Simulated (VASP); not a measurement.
# AlCu3 (Pm-3m) in VASP: single point with PBEsol

Aim: the single point of AlCu3 with PBEsol.

Program: VASP 6.6.1. These are calculated values, not measurements. Logs are shortened: lines on timing, memory, paths and dates and some standing lists are left out, and cuts for length are marked.

## Step 1: The cell of the first run

The structure is cubic, space group Pm-3m (No. 221). Conventional cell: a = 3.637 Å, b = 3.637 Å, c = 3.637 Å, α = 90.00°, β = 90.00°, γ = 90.00°. Within 3.4 Å of Al (site symmetry m-3m) lie 12 Cu at 2.57 Å. Cu (site symmetry 4/mmm) has 4 Al at 2.57 Å and 8 Cu at 2.57 Å within 3.4 Å.

## Step 2: Single point, PBEsol

File INCAR:

```
PREC = Accurate
ENCUT = 600
EDIFF = 1E-6
ISMEAR = -1
SIGMA = 0.05
LREAL = False
LASPH = True
NELM = 120
ALGO = Normal
ISIF = 2
LWAVE = False
LCHARG = False
GGA = PS
NBANDS = 26
GGA_COMPAT = False
```

File KPOINTS:

```
Automatic mesh
0
Gamma
  7 7 7
```

File POSCAR:

```
AlCu3
1.0
    3.6374000000      0.0000000000      0.0000000000
    0.0000000000      3.6374000000      0.0000000000
    0.0000000000      0.0000000000      3.6374000000
Al Cu
1 3
Direct
    0.0000000000      0.0000000000      0.0000000000
    0.5000000000      0.5000000000      0.0000000000
    0.0000000000      0.5000000000      0.5000000000
    0.5000000000      0.0000000000      0.5000000000
```

Potentials or basis: VASP PAW PBE potentials, release 64 (Al, Cu).

On the command line:

```
> cat potpaw_PBE.64/Al/POTCAR potpaw_PBE.64/Cu/POTCAR > POTCAR
> mpirun -np 1 vasp_std > vasp.out
```

OUTCAR:

```text
PREC = Accurate
   ENCUT = 600
   EDIFF = 1E-6
   ISMEAR = -1
   LREAL = False
   LASPH = True
   NELM = 120
   ISIF = 2
   GGA = PS

 ion  position               nearest neighbor table
   1  0.000  0.000  0.000-   2 2.57   3 2.57   4 2.57   3 2.57   4 2.57   2 2.57   3 2.57   3 2.57
                             2 2.57   4 2.57   4 2.57   2 2.57
   2  0.500  0.500  0.000-   1 2.57   3 2.57   4 2.57   3 2.57   4 2.57   1 2.57   4 2.57   4 2.57
                             1 2.57   3 2.57   3 2.57   1 2.57
   3  0.000  0.500  0.500-   1 2.57   2 2.57   4 2.57   1 2.57   2 2.57   1 2.57   4 2.57   1 2.57
                             2 2.57   4 2.57   2 2.57   4 2.57
   4  0.500  0.000  0.500-   1 2.57   2 2.57   3 2.57   1 2.57   2 2.57   2 2.57   3 2.57   2 2.57
                             1 2.57   3 2.57   1 2.57   3 2.57

  LATTYP: Found a simple cubic cell.
 ALAT       =     3.6374000000

  Lattice vectors:

 A1 = (   3.6374000000,   0.0000000000,   0.0000000000)
 A2 = (   0.0000000000,   3.6374000000,   0.0000000000)
 A3 = (   0.0000000000,   0.0000000000,   3.6374000000)

Analysis of symmetry for initial positions (statically):
=====================================================================
 Subroutine PRICEL returns:
 Original cell was already a primitive cell.

 Routine SETGRP: Setting up the symmetry group for a
 simple cubic supercell.

 Subroutine GETGRP returns: Found 48 space group operations
 (whereof 48 operations were pure point group operations)
 out of a pool of 48 trial point group operations.

The static configuration has the point symmetry O_h .

Analysis of symmetry for dynamics (positions and initial velocities):
=====================================================================
 Subroutine PRICEL returns:
 Original cell was already a primitive cell.

 Routine SETGRP: Setting up the symmetry group for a
 simple cubic supercell.

 Subroutine GETGRP returns: Found 48 space group operations
 (whereof 48 operations were pure point group operations)
 out of a pool of 48 trial point group operations.

The dynamic configuration has the point symmetry O_h .

 Subroutine INISYM returns: Found 48 space group operations
 (whereof 48 operations are pure point group operations),
 and found     1 'primitive' translations

----------------------------------------------------------------------------------------

                                     Primitive cell

[... 88 lines left out ...]
   NELM   =    120;   NELMIN=  2; NELMDL= -5     # of ELM steps
   EDIFF  = 0.1E-05   stopping-criterion for ELM
   LREAL  =      F    real-space projection
   EDIFFG = 0.1E-04   stopping-criterion for IOM
   NSW    =      0    number of steps for IOM
   IBRION =     -1    ionic relax: 0-MD 1-quasi-New 2-CG
   NFREE  =      0    steps in history (QN), initial steepest desc. (CG)
   ISIF   =      2    stress and relaxation
   ISYM   =      2    0-nonsym 1-usesym 2-fastsym
   POTIM  = 0.5000    time-step for ionic-motion
   TEBEG  =    0.0;   TEEND  =   0.0 temperature during run
   PSTRESS=    0.0 pullay stress
   NELECT =      36.0000    total number of electrons
   NUPDOWN=      -1.0000    fix difference up-down
   EMIN   =  10.00;   EMAX   =-10.00  energy-range for DOS
   EFERMI =   0.00;   METHOD = LEGACY
   ISMEAR =    -1;   SIGMA  =   0.05  broadening in eV -4-tet -1-fermi 0-gaus
   EFERMI_NEDOS =   21; number of points for ismear=-14 and -15
   IALGO  =     38    algorithm
   IMIX   =      4    mixing-type and parameters
     AMIX     =   0.40;   BMIX     =  1.00
     AMIX_MAG =   1.60;   BMIX_MAG =  1.00
  volume/ion in A,a.u.               =      12.03        81.19
  Fermi-wavevector in a.u.,A,eV,Ry     =   1.486111  2.808343 30.048822  2.208526
  Thomas-Fermi vector in A             =   2.599438
   LORBIT       =      0    0 simple, 1 ext, 2 COOP (PROOUT), +10 PAW based schemes
   GGA     = PS    functional components
   LHFCALC =     F    Hartree Fock is set to
   AEXX    =    0.0000 exact exchange contribution
   IVDW    =     0    specifies the selected vdW correction
   LEPSILON=     F    determine dielectric tensor
   LRPA    =     F    only Hartree local field effects (RPA)
 non-spin polarized calculation
  energy-cutoff  :      600.00
  volume of cell :       48.13
 maximum number of plane-waves:      1622
 NGX is ok and might be reduce to    30

 number of electron      35.9999979 magnetization

 Free energy of the ion-electron system (eV)
  ---------------------------------------------------
  ext. energy  EPLUGINS =         0.00000000
  ---------------------------------------------------
  free energy    TOTEN  =       -17.81617570 eV

  energy without entropy =      -17.81207234  energy(sigma->0) =      -17.81412402

 E-fermi :   8.6303     XC(G=0): -12.4770

 val. band max:        8.3030577774   @ k =   0.4286   0.2857   0.2857
 cond. band min:       8.7008417629   @ k =   0.2857   0.1429   0.0000
 fundamental gap:      0.3977839855
 Fermi energy:         8.6302744611

 k-point     1 :       0.0000    0.0000    0.0000
  band No.  band energies     occupation
      1      -2.1189      2.00000
      2       3.1696      2.00000
      3       3.7382      2.00000
      4       3.7382      2.00000
      5       4.0091      2.00000
      6       4.0091      2.00000
[... 569 lines left out ...]
     25      23.6709      0.00000
     26      25.0728      0.00000

------------------------ aborting loop because EDIFF is reached ----------------------------------------

  FORCE on cell =-STRESS in cart. coord.  units (eV):
  Direction    XX          YY          ZZ          XY          YZ          ZX
  --------------------------------------------------------------------------------------
  -------------------------------------------------------------------------------------
  Total       -0.0384416     -0.0384416     -0.0384416     -0.0000000     -0.0000000      0.0000000
  in kB       -1.2797906     -1.2797906     -1.2797906     -0.0000000     -0.0000000      0.0000000
  external PRESSURE =      -1.2797906 kB  Pullay stress =       0.0000000 kB

 VOLUME and BASIS-vectors are now :
 -----------------------------------------------------------------------------
  energy-cutoff  :      600.00
  volume of cell :       48.13
      direct lattice vectors                 reciprocal lattice vectors
     3.637400000  0.000000000  0.000000000     0.274921647  0.000000000  0.000000000
     0.000000000  3.637400000  0.000000000     0.000000000  0.274921647  0.000000000
     0.000000000  0.000000000  3.637400000     0.000000000  0.000000000  0.274921647

 POSITION                                       TOTAL-FORCE (eV/Angst)
 -----------------------------------------------------------------------------------
      0.00000      0.00000      0.00000         0.000000      0.000000      0.000000
      1.81870      1.81870      0.00000         0.000000      0.000000      0.000000
      0.00000      1.81870      1.81870         0.000000      0.000000      0.000000
      1.81870      0.00000      1.81870         0.000000      0.000000      0.000000
 -----------------------------------------------------------------------------------
    total drift:                                0.000000      0.000000     -0.000000

  FREE ENERGIE OF THE ION-ELECTRON SYSTEM (eV)
  ---------------------------------------------------
  free  energy   TOTEN  =       -17.8161756972 eV

  energy  without entropy=      -17.8120723371  energy(sigma->0) =      -17.81412402
```

OSZICAR:

```text
N       E                     dE             d eps       ncg     rms          rms(c)
DAV:   1     0.255416860086E+03    0.25542E+03   -0.17127E+04  1088   0.241E+03
DAV:   2    -0.311808917523E+01   -0.25853E+03   -0.24747E+03  1040   0.364E+02
DAV:   3    -0.221342675416E+02   -0.19016E+02   -0.18087E+02  1204   0.138E+02
DAV:   4    -0.225968096386E+02   -0.46254E+00   -0.46120E+00  1558   0.248E+01
DAV:   5    -0.226029397087E+02   -0.61301E-02   -0.61292E-02  1610   0.230E+00    0.183E+01
DAV:   6    -0.214128542428E+02    0.11901E+01   -0.47713E+01  1220   0.174E+02    0.121E+01
DAV:   7    -0.178673285605E+02    0.35455E+01   -0.11798E+01  1252   0.809E+01    0.945E-01
DAV:   8    -0.178473500111E+02    0.19979E-01   -0.52156E-01  1510   0.115E+01    0.131E+00
DAV:   9    -0.178161237907E+02    0.31226E-01   -0.64793E-02  1320   0.582E+00    0.663E-02
DAV:  10    -0.178162869084E+02   -0.16312E-03   -0.30800E-03  1476   0.874E-01    0.868E-02
DAV:  11    -0.178161764414E+02    0.11047E-03   -0.47983E-04  1350   0.488E-01    0.194E-02
DAV:  12    -0.178161758734E+02    0.56807E-06   -0.45280E-05  1468   0.112E-01    0.636E-03
DAV:  13    -0.178161756972E+02    0.17617E-06   -0.19217E-06   822   0.249E-02
   1 F= -.17816176E+02 E0= -.17814124E+02  d E =-.410336E-02
```

It used 34 s of CPU time on 1 thread of Intel Xeon 8481C, with other jobs on the host.

What came out:

```yaml
Free_energy: -17.8162 eV
Pressure: -0.1 GPa
Band_gap_on_the_k_mesh: zero (bands 18 and 19 overlap by 4.59 eV)
```

Levels at points of the mesh, in eV from the Fermi level:
```tsv
k point	band 16	band 17	band 18	band 19	band 20	band 21
(0.00, 0.00, 0.00)	-2.11	-0.35	-0.35	-0.35	4.33	4.33
```

Caveat: the PAW data sets were made with another functional, which shifts forces and pressure a little.

The gap in the log of VASP goes by the Fermi energy; the results here count the filled bands.